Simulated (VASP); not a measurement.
# Fe in VASP: a series of runs, part 2 of 2

VASP 6.6.1. Earlier steps stand in the parts before.

### Step 6. Single point, PBEsol, collinear spin, ferromagnetic start (strain -0.080 along x and y, -0.040 along z)

Contents of INCAR:

```
SYSTEM = Fe
PREC     = Accurate       ! precision mode
ENCUT    = 520            ! plane-wave cutoff, eV
EDIFF    = 1E-7           ! SCF threshold, eV
ISMEAR   = 0              ! smearing method
SIGMA    = 0.15           ! smearing width, eV
LREAL    = .False.        ! projectors in reciprocal space
LASPH    = .True.         ! aspherical terms in the spheres
NELM     = 150            ! most SCF steps
ALGO     = Normal         ! electronic algorithm
ISIF     = 2              ! what is computed and relaxed
LWAVE    = .False.        ! write WAVECAR
LCHARG   = .True.         ! write CHGCAR
ISPIN    = 2              ! spin polarisation
MAGMOM   = 2.64           ! initial moments
LORBIT   = 11             ! projections on sites
LMAXMIX  = 4              ! l up to which the mixer works
GGA      = PS             ! functional
LELF     = .True.         ! ELF
LVHAR    = .True.       
NBANDS   = 14             ! bands
```

Contents of KPOINTS:

```
Automatic mesh
0
Gamma
  24 24 24
  0 0 0
```

Contents of POSCAR:

```
Fe
1.0
   -1.3238800000      1.3238800000      1.3814400000
    1.3238800000     -1.3238800000      1.3814400000
    1.3238800000      1.3238800000     -1.3814400000
Fe
1
Direct
    0.0000000000      0.0000000000      0.0000000000
```

Potentials or basis: VASP PAW PBE potentials, release 64 (Fe).

On the command line:

```bash
$ cat potpaw_PBE.64/Fe/POTCAR > POTCAR
$ mpirun -np 1 vasp_std > vasp.out
```

OUTCAR:

```text
SYSTEM = Fe
   PREC = Accurate
   ENCUT = 520
   EDIFF = 1E-7
   ISMEAR = 0
   LREAL = .False.
   LASPH = .True.
   NELM = 150
   ISIF = 2
   ISPIN = 2
   LORBIT = 11
   GGA = PS

 ion  position               nearest neighbor table
   1  0.000  0.000  0.000-

  LATTYP: Found a body centered tetragonal cell.
 ALAT       =     2.6477600000
 C/A-ratio  =     1.0434782609

  Lattice vectors:

 A1 = (  -1.3238800000,   1.3238800000,   1.3814400000)
 A2 = (   1.3238800000,  -1.3238800000,   1.3814400000)
 A3 = (   1.3238800000,   1.3238800000,  -1.3814400000)

Analysis of symmetry for initial positions (statically):
=====================================================================
 Subroutine PRICEL returns:
 Original cell was already a primitive cell.

 Routine SETGRP: Setting up the symmetry group for a
 body centered tetragonal supercell.

 Subroutine GETGRP returns: Found 16 space group operations
 (whereof 16 operations were pure point group operations)
 out of a pool of 16 trial point group operations.

The static configuration has the point symmetry D_4h.
[... 598 lines left out ...]
      2       6.3534      1.00000
      3       6.3535      1.00000
      4       6.7221      1.00000
      5       8.6443      0.00000
      6       9.0408      0.00000
      7      33.2442      0.00000
      8      34.2961      0.00000
      9      34.2961      0.00000
     10      40.3929      0.00000
     11      40.7800      0.00000
     12      43.6765      0.00000
     13      43.6765      0.00000
     14      44.5403      0.00000
[... 379 lines left out ...]
      3       7.7221      0.05464
      4       8.5468      0.00000
      5       9.2861      0.00000
      6      10.3307      0.00000
      7      17.5935      0.00000
      8      27.4102      0.00000
      9      30.9670      0.00000
     10      34.7253      0.00000
     11      39.5006      0.00000
     12      43.8701      0.00000
     13      49.3755      0.00000
     14      52.4935      0.00000

 [... further k-points ...]
[... 5 lines left out ...]
  --------------------------------------------------------------------------------------
  -------------------------------------------------------------------------------------
  Total        2.0983369      2.0983369      1.6360199      0.0000000     -0.0000000     -0.0000000
  in kB      347.1335171    347.1335171    270.6511615      0.0000000     -0.0000000     -0.0000000
  external PRESSURE =     321.6393986 kB  Pullay stress =       0.0000000 kB

 VOLUME and BASIS-vectors are now :
 -----------------------------------------------------------------------------
  energy-cutoff  :      520.00
  volume of cell :        9.68
      direct lattice vectors                 reciprocal lattice vectors
    -1.323880000  1.323880000  1.381440000     0.000000000  0.377677735  0.361941163
     1.323880000 -1.323880000  1.381440000     0.377677735  0.000000000  0.361941163
     1.323880000  1.323880000 -1.381440000     0.377677735  0.377677735  0.000000000

 POSITION                                       TOTAL-FORCE (eV/Angst)
 -----------------------------------------------------------------------------------
      0.00000      0.00000      0.00000         0.000000      0.000000      0.000000
 -----------------------------------------------------------------------------------
    total drift:                                0.000000      0.000000      0.000000

  FREE ENERGIE OF THE ION-ELECTRON SYSTEM (eV)
  ---------------------------------------------------
  free  energy   TOTEN  =        -8.8145926275 eV

  energy  without entropy=       -8.8039733263  energy(sigma->0) =       -8.80928298

 total charge

# of ion       s       p       d       tot
------------------------------------------
    1        0.566   0.704   6.392   7.662

 magnetization (x)

# of ion       s       p       d       tot
------------------------------------------
    1       -0.010  -0.046   1.934   1.878
```

stdout:

```text
POSCAR found type information on POSCAR Fe
 POSCAR found :  1 types and       1 ions
 scaLAPACK will be used
 -----------------------------------------------------------------------------
|                                                                             |
|                                                                             |
|     You enforced a specific xc type in the INCAR file but a different       |
|     I HOPE YOU KNOW WHAT YOU ARE DOING!                                     |
|                                                                             |
 -----------------------------------------------------------------------------

 LDA part: xc-table for (Slater+PW92), standard interpolation
 POSCAR, INCAR and KPOINTS ok, starting setup
 FFT: planning ... GRIDC
 FFT: planning ... GRID_SOFT
 FFT: planning ... GRID
 WAVECAR not read
 entering main loop
```

Run time: 3.9 min. Hardware: 1 thread of Intel Xeon Platinum 8259CL at 2.50GHz (Skylake/Cascade Lake), shared host; peak memory 0.32 GiB.

Results:

* Free energy: -8.8146 eV
* Pressure: 32.2 GPa
* Net moment: 1.91 μB per cell
* Site moments: Fe +1.88 μB
* Valence electrons inside the program's atomic spheres: Fe 7.66

Stress tensor (GPa, compression positive):
```
34.71  0.00  0.00
 0.00 34.71  0.00
 0.00  0.00 27.07
```

Levels at points of the mesh, in eV from the Fermi level:
Spin up:
```tsv
k point	band 3	band 4	band 5	band 6	band 7	band 8
(0.00, 0.00, 0.00)	-2.81	-2.52	-1.25	-0.97	25.72	26.75
(0.50, 0.00, 0.00)	-1.23	-0.78	0.19	0.71	8.68	19.85
(0.50, 0.50, 0.00)	-0.81	-0.70	0.61	0.77	9.15	18.97
(0.50, 0.50, 0.50)	0.32	0.42	0.42	9.78	11.58	11.58
```
Spin down:
| k point | band 1 | band 2 | band 3 | band 4 | band 5 | band 6 | band 7 |
| --- | --- | --- | --- | --- | --- | --- | --- |
| (0.00, 0.00, 0.00) | -9.30 | -1.20 | -1.20 | -0.83 | 1.09 | 1.49 | 25.69 |
| (0.50, 0.00, 0.00) | -4.83 | -2.51 | 0.46 | 0.99 | 1.65 | 2.62 | 9.94 |
| (0.50, 0.50, 0.00) | -4.84 | -2.95 | 0.89 | 1.45 | 1.74 | 2.66 | 10.42 |
| (0.50, 0.50, 0.50) | -4.47 | -4.34 | 2.23 | 2.28 | 2.28 | 10.15 | 11.95 |

Caveat: the cell differs from its parent crystal (strain -0.080 along x and y, -0.040 along z); the stress differs along the axes, from 27 to 35 GPa; the PAW data sets were made with another functional, which shifts forces and pressure a little.

### Step 7. Summary

| cell | gap on the mesh (eV) | pressure (GPa) | moment (μB) |
| --- | --- | --- | --- |
| a = 2.293 Å, angles 109.5°, 1 atom | none | 48.9 | 1.83 |
| a = 2.393 Å, angles 109.5°, 1 atom | none | 6.0 | 2.06 |
| a = 2.592 Å, angles 109.5°, 1 atom | none | -24.8 | 2.60 |
| a = 2.692 Å, angles 109.5°, 1 atom | none | -30.1 | 2.72 |
| a = 2.327 Å, angles 110.6, 110.6, 107.2°, 1 atom | none | 32.2 | 1.91 |

Alike in all rows: task single point; level PBEsol; potentials or basis VASP PAW PBE potentials, release 64 (Fe); spin collinear, ferromagnetic start; k mesh 24 × 24 × 24; cutoff (eV) 520; smearing gaussian 0.15 eV.

Caveats: the PAW data sets were made with another functional, which shifts forces and pressure a little; the cell stands under pressure (at least some runs); the cell stands under tension (at least some runs); the stress differs along the axes, from 27 to 35 GPa (at least some runs).

Total energies depend on the potentials used, so only differences within one code and one set of settings carry meaning.
